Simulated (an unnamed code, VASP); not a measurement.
**Ag: VASP beside the unnamed code**

```
Ag
1.0
     0.06129    2.07375    2.07375
     2.07375    0.06129    2.07375
     2.07375    2.07375    0.06129
Ag
1
Direct
  0.00000 0.00000 0.00000
```

Change from the starting cell: equal xy, yz and zx shear strains of +3 %, crystal datasets.

Alike in both runs: task electric field gradients; functional LDA; k mesh 15 × 15 × 15; occupations fermi-dirac, width 0.05 eV; no spin polarisation.

|  | VASP | unnamed code |
| --- | --- | --- |
| version | VASP 6.6.1 | unnamed code |
| potentials or method | VASP PAW LDA potentials, release 64 (Ag), cutoff 520 eV | all-electron PAW with datasets made for the crystal, scalar-relativistic |

The unnamed code gave:

- pressure (GPa): -7.1
- traceless stress, the component that is largest in VASP (GPa): -1.00
- size of Vzz on the site where it differs most (V/Å²): 0.1

Estimate VASP's values.

pressure (GPa): -6.9; traceless stress, the component that is largest in VASP (GPa): -1.00; size of Vzz on the site where it differs most (V/Å²): 5.0.

LDA's correlation is that of Perdew and Zunger in VASP and of Perdew and Wang (1992) in the unnamed code. The unnamed code ran all-electron here, and VASP with PAW potentials.

Run times:

|  | VASP | unnamed code |
| --- | --- | --- |
| wall time | not given | 10 s |
| run on | 1 core | 1 thread |
| processor | Intel Xeon Platinum 8259CL (Skylake/Cascade Lake) | Arm Neoverse V2 |
| launch command | `mpirun -np 1 vasp_std > vasp.out` | `dft run input.yaml --threads 1 --pin off --max-ram 3072MiB --backend cpu --events-out ev --progress --plain --runs-dir out` |

Each run was timed once on a shared host, so it is rough. A time includes anything else that the run computed. The unnamed code was a development build.
